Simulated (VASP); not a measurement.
# SnW (Pm-3m) in VASP: single point with PBE

Aim: the single point of SnW with PBE.

Program: VASP 6.6.1. These are calculated values, not measurements. Logs are shortened: lines on timing, memory, paths and dates and some standing lists are left out, and cuts for length are marked.

## Step 1: The cell of the first run

It takes space group Pm-3m (No. 221, cubic). Conventional cell: a = 3.331 Å, b = 3.331 Å, c = 3.331 Å, α = 90.00°, β = 90.00°, γ = 90.00°. Sn (site symmetry m-3m) has 8 W at 2.88 Å and 6 Sn at 3.33 Å within 3.8 Å. Within 3.8 Å of W (site symmetry m-3m) lie 8 Sn at 2.88 Å and 6 W at 3.33 Å.

## Step 2: Single point, PBE

The input, INCAR:

```
  ALGO = Normal
  EDIFF = 1E-6
  ENCUT = 500
  GGA = PE
  GGA_COMPAT = False
  ISIF = 2
  ISMEAR = 0
  LASPH = True
  LCHARG = True
  LELF = True
  LREAL = False
  LVHAR = True
  LWAVE = False
  NBANDS = 21
  NELM = 120
  PREC = Accurate
  SIGMA = 0.1
```

The input, KPOINTS:

```
k-points
0
Gamma
  16 16 16
```

The input, POSCAR:

```
SnW
1.0
    3.3307943455      0.0000000000      0.0000000000
    0.0000000000      3.3307943455      0.0000000000
    0.0000000000      0.0000000000      3.3307943455
Sn W
1 1
Direct
    0.5000000000      0.5000000000      0.5000000000
    0.0000000000      0.0000000000      0.0000000000
```

Potentials or basis: VASP PAW PBE potentials, release 64 (Sn_d, W_sv).

The run is started by

```console
$ cat potpaw_PBE.64/Sn_d/POTCAR potpaw_PBE.64/W_sv/POTCAR > POTCAR
$ mpirun -np 1 vasp_std > vasp.out
```

OUTCAR:

```text
EDIFF = 1E-6
   ENCUT = 500
   GGA = PE
   ISIF = 2
   ISMEAR = 0
   LASPH = True
   LREAL = False
   NELM = 120
   PREC = Accurate

 ion  position               nearest neighbor table
   1  0.500  0.500  0.500-   2 2.88   2 2.88   2 2.88   2 2.88   2 2.88   2 2.88   2 2.88   2 2.88

   2  0.000  0.000  0.000-   1 2.88   1 2.88   1 2.88   1 2.88   1 2.88   1 2.88   1 2.88   1 2.88

  LATTYP: Found a simple cubic cell.
 ALAT       =     3.3307943455

  Lattice vectors:

 A1 = (   3.3307943455,   0.0000000000,   0.0000000000)
 A2 = (   0.0000000000,   3.3307943455,   0.0000000000)
 A3 = (   0.0000000000,   0.0000000000,   3.3307943455)

Analysis of symmetry for initial positions (statically):
=====================================================================
 Subroutine PRICEL returns:
 Original cell was already a primitive cell.

 Routine SETGRP: Setting up the symmetry group for a
 simple cubic supercell.

 Subroutine GETGRP returns: Found 48 space group operations
 (whereof 48 operations were pure point group operations)
 out of a pool of 48 trial point group operations.

The static configuration has the point symmetry O_h .

Analysis of symmetry for dynamics (positions and initial velocities):
=====================================================================
 Subroutine PRICEL returns:
 Original cell was already a primitive cell.

 Routine SETGRP: Setting up the symmetry group for a
 simple cubic supercell.

 Subroutine GETGRP returns: Found 48 space group operations
 (whereof 48 operations were pure point group operations)
 out of a pool of 48 trial point group operations.

The dynamic configuration has the point symmetry O_h .

 Subroutine INISYM returns: Found 48 space group operations
 (whereof 48 operations are pure point group operations),
 and found     1 'primitive' translations

----------------------------------------------------------------------------------------

                                     Primitive cell

  volume of cell :      36.9525

  direct lattice vectors                    reciprocal lattice vectors
     3.330794346  0.000000000  0.000000000     0.300228683  0.000000000  0.000000000
     0.000000000  3.330794346  0.000000000     0.000000000  0.300228683  0.000000000
     0.000000000  0.000000000  3.330794346     0.000000000  0.000000000  0.300228683

  length of vectors
     3.330794346  3.330794346  3.330794346     0.300228683  0.300228683  0.300228683

  position of ions in fractional coordinates (direct lattice)
     0.500000000  0.500000000  0.500000000
     0.000000000  0.000000000  0.000000000

  ion indices of the primitive-cell ions
   primitive index   ion index
                 1           1
                 2           2

----------------------------------------------------------------------------------------

 KPOINTS: k-points

Automatic generation of k-mesh.
 Grid dimensions read from file:
 generate k-points for:   16   16   16

 Generating k-lattice:

  Cartesian coordinates                     Fractional coordinates (reciprocal lattice)
     0.018764293  0.000000000  0.000000000     0.062500000  0.000000000  0.000000000
     0.000000000  0.018764293  0.000000000     0.000000000  0.062500000  0.000000000
     0.000000000  0.000000000  0.018764293     0.000000000  0.000000000  0.062500000

  Length of vectors
     0.018764293  0.018764293  0.018764293

  Shift w.r.t. Gamma in fractional coordinates (k-lattice)
     0.000000000  0.000000000  0.000000000

 Subroutine IBZKPT returns following result:
 ===========================================

 Found    165 irreducible k-points:

 Following reciprocal coordinates:
            Coordinates               Weight
  0.000000  0.000000  0.000000      1.000000
  0.062500  0.000000  0.000000      6.000000
  0.125000  0.000000  0.000000      6.000000
  0.187500  0.000000  0.000000      6.000000
  0.250000  0.000000  0.000000      6.000000
  0.312500  0.000000  0.000000      6.000000
[... 16 lines left out ...]
  0.437500  0.125000  0.000000     24.000000
  0.500000  0.125000  0.000000     12.000000
 [... further k-points ...]
   k-points           NKPTS =    165   k-points in BZ     NKDIM =    165   number of bands    NBANDS=     21
   number of dos      NEDOS =    301   number of ions     NIONS =      2
   total plane-waves  NPLWV =  13824
   dimension x,y,z NGX =    24 NGY =   24 NGZ =   24
   dimension x,y,z NGXF=    48 NGYF=   48 NGZF=   48
   ions per type =               1   1
   NGX,Y,Z   is equivalent  to a cutoff of  11.98, 11.98, 11.98 a.u.
   NGXF,Y,Z  is equivalent  to a cutoff of  23.96, 23.96, 23.96 a.u.
 SYSTEM =  unknown system
   PREC   = accura    normal or accurate (medium, high low for compatibility)
   ISTART =      0    job   : 0-new  1-cont  2-samecut
   ICHARG =      2    charge: 1-file 2-atom 10-const
   ISPIN  =      1    spin polarized calculation?
   LNONCOLLINEAR =      F non collinear calculations
   LSORBIT =      F    spin-orbit coupling
   LASPH  =      T    aspherical Exc in radial PAW
   ENCUT  =  500.0 eV  36.75 Ry    6.06 a.u.   6.07  6.07  6.07*2*pi/ulx,y,z
   NELM   =    120;   NELMIN=  2; NELMDL= -5     # of ELM steps
   EDIFF  = 0.1E-05   stopping-criterion for ELM
   LREAL  =      F    real-space projection
   EDIFFG = 0.1E-04   stopping-criterion for IOM
   NSW    =      0    number of steps for IOM
   IBRION =     -1    ionic relax: 0-MD 1-quasi-New 2-CG
   NFREE  =      0    steps in history (QN), initial steepest desc. (CG)
   ISIF   =      2    stress and relaxation
   ISYM   =      2    0-nonsym 1-usesym 2-fastsym
   POTIM  = 0.5000    time-step for ionic-motion
   TEBEG  =    0.0;   TEEND  =   0.0 temperature during run
   PSTRESS=    0.0 pullay stress
   NELECT =      28.0000    total number of electrons
   NUPDOWN=      -1.0000    fix difference up-down
   EMIN   =  10.00;   EMAX   =-10.00  energy-range for DOS
   EFERMI =   0.00;   METHOD = LEGACY
   ISMEAR =     0;   SIGMA  =   0.10  broadening in eV -4-tet -1-fermi 0-gaus
   EFERMI_NEDOS =   21; number of points for ismear=-14 and -15
   IALGO  =     38    algorithm
   IMIX   =      4    mixing-type and parameters
     AMIX     =   0.40;   BMIX     =  1.00
     AMIX_MAG =   1.60;   BMIX_MAG =  1.00
  volume/ion in A,a.u.               =      18.48       124.68
  Fermi-wavevector in a.u.,A,eV,Ry     =   1.492495  2.820407 30.307559  2.227543
  Thomas-Fermi vector in A             =   2.605016
   LORBIT       =      0    0 simple, 1 ext, 2 COOP (PROOUT), +10 PAW based schemes
   GGA     = PE    functional components
   LHFCALC =     F    Hartree Fock is set to
   AEXX    =    0.0000 exact exchange contribution
   IVDW    =     0    specifies the selected vdW correction
   LEPSILON=     F    determine dielectric tensor
   LRPA    =     F    only Hartree local field effects (RPA)
 non-spin polarized calculation
 Gauss-broadening in eV      SIGMA  =   0.10
  energy-cutoff  :      500.00
  volume of cell :       36.95
 maximum number of plane-waves:       968
   NGX = 13   NGY = 13   NGZ = 13

 number of electron      27.9999995 magnetization

 Free energy of the ion-electron system (eV)
  ---------------------------------------------------
  ext. energy  EPLUGINS =         0.00000000
  ---------------------------------------------------
  free energy    TOTEN  =       -15.21784743 eV

  energy without entropy =      -15.20381317  energy(sigma->0) =      -15.21083030

 E-fermi :  11.1942     XC(G=0): -12.5412

 val. band max:       11.1846038181   @ k =   0.5000   0.5000   0.0625
 cond. band min:      11.1953094347   @ k =   0.4375   0.3750   0.1875
 fundamental gap:      0.0107056166
 Fermi energy:        11.1942130467

 k-point     1 :       0.0000    0.0000    0.0000
  band No.  band energies     occupation
      1     -62.8001      2.00000
      2     -26.9574      2.00000
      3     -26.9574      2.00000
      4     -26.9574      2.00000
      5     -10.1340      2.00000
      6     -10.1340      2.00000
[... 13 lines left out ...]
     20      22.3637      0.00000
     21      22.3637      0.00000

 k-point     2 :       0.0625    0.0000    0.0000
  band No.  band energies     occupation
      1     -62.8000      2.00000
      2     -26.9627      2.00000
      3     -26.9571      2.00000
      4     -26.9571      2.00000
      5     -10.1333      2.00000
      6     -10.1272      2.00000
[... 13 lines left out ...]
     20      22.0065      0.00000
     21      22.5176      0.00000

 k-point     3 :       0.1250    0.0000    0.0000
  band No.  band energies     occupation
      1     -62.7995      2.00000
      2     -26.9778      2.00000
      3     -26.9560      2.00000
      4     -26.9560      2.00000
      5     -10.1313      2.00000
      6     -10.1078      2.00000
[... 13 lines left out ...]
     20      21.2763      0.00000
     21      23.0490      0.00000

 k-point     4 :       0.1875    0.0000    0.0000
  band No.  band energies     occupation
      1     -62.7988      2.00000
      2     -27.0002      2.00000
      3     -26.9544      2.00000
      4     -26.9544      2.00000
      5     -10.1284      2.00000
      6     -10.0787      2.00000
[... 13 lines left out ...]
     20      20.4957      0.00000
     21      24.0714      0.00000

 k-point     5 :       0.2500    0.0000    0.0000
  band No.  band energies     occupation
      1     -62.7981      2.00000
      2     -27.0266      2.00000
      3     -26.9525      2.00000
      4     -26.9525      2.00000
      5     -10.1250      2.00000
      6     -10.0442      2.00000
[... 13 lines left out ...]
     20      19.8671      0.00000
     21      25.0008      0.00000
[... 382 lines left out ...]
     20      21.7658      0.00000
     21      22.0013      0.00000

 k-point    22 :       0.3750    0.1250    0.0000
  band No.  band energies     occupation
      1     -62.7959      2.00000
      2     -27.0724      2.00000
      3     -26.9682      2.00000
      4     -26.9471      2.00000
      5     -10.1012      2.00000
      6     -10.0223      2.00000
[... 13 lines left out ...]
     20      20.7265      0.00000
     21      21.9863      0.00000

 k-point    23 :       0.4375    0.1250    0.0000
  band No.  band energies     occupation
      1     -62.7955      2.00000
      2     -27.0870      2.00000
      3     -26.9670      2.00000
      4     -26.9460      2.00000
      5     -10.0994      2.00000
      6     -10.0274      2.00000
[... 13 lines left out ...]
     20      19.6628      0.00000
     21      21.9013      0.00000

 k-point    24 :       0.5000    0.1250    0.0000
  band No.  band energies     occupation
      1     -62.7953      2.00000
      2     -27.0921      2.00000
      3     -26.9666      2.00000
      4     -26.9456      2.00000
      5     -10.0987      2.00000
      6     -10.0292      2.00000
[... 13 lines left out ...]
     20      20.0088      0.00000
     21      21.3135      0.00000

 [... further k-points ...]

------------------------ aborting loop because EDIFF is reached ----------------------------------------

  FORCE on cell =-STRESS in cart. coord.  units (eV):
  Direction    XX          YY          ZZ          XY          YZ          ZX
  --------------------------------------------------------------------------------------
  -------------------------------------------------------------------------------------
  Total        0.0172738      0.0172738      0.0172738      0.0000000      0.0000000      0.0000000
  in kB        0.7489542      0.7489542      0.7489542      0.0000000      0.0000000      0.0000000
  external PRESSURE =       0.7489542 kB  Pullay stress =       0.0000000 kB

 VOLUME and BASIS-vectors are now :
 -----------------------------------------------------------------------------
  energy-cutoff  :      500.00
  volume of cell :       36.95
      direct lattice vectors                 reciprocal lattice vectors
     3.330794346  0.000000000  0.000000000     0.300228683  0.000000000  0.000000000
     0.000000000  3.330794346  0.000000000     0.000000000  0.300228683  0.000000000
     0.000000000  0.000000000  3.330794346     0.000000000  0.000000000  0.300228683

 POSITION                                       TOTAL-FORCE (eV/Angst)
 -----------------------------------------------------------------------------------
      1.66540      1.66540      1.66540         0.000000      0.000000      0.000000
      0.00000      0.00000      0.00000         0.000000      0.000000      0.000000
 -----------------------------------------------------------------------------------
    total drift:                                0.000000      0.000000     -0.000000

  FREE ENERGIE OF THE ION-ELECTRON SYSTEM (eV)
  ---------------------------------------------------
  free  energy   TOTEN  =       -15.2178474266 eV

  energy  without entropy=      -15.2038131725  energy(sigma->0) =      -15.21083030
```

Wall time 58 s (1 thread of Intel Xeon 8481C, shared host); peak memory 0.23 GiB.

Results:

```yaml
Free_energy: -15.2178 eV
Pressure: 0.1 GPa
Band_gap_on_the_k_mesh: zero (bands 14 and 15 overlap by 3.33 eV)
```

Levels at points of the mesh, in eV from the Fermi level:
```csv
k point,band 12,band 13,band 14,band 15,band 16,band 17
"(0.00, 0.00, 0.00)",-2.64,1.17,1.17,1.17,2.39,2.39
"(0.50, 0.00, 0.00)",-2.24,-1.59,-1.59,1.16,2.52,7.16
"(0.50, 0.50, 0.00)",-3.46,-2.90,-0.13,-0.13,2.59,3.71
"(0.50, 0.50, 0.50)",-5.00,-3.68,2.71,2.71,2.99,2.99
```

Caveat: spin-orbit coupling is left out, which moves the levels of the heavy elements.
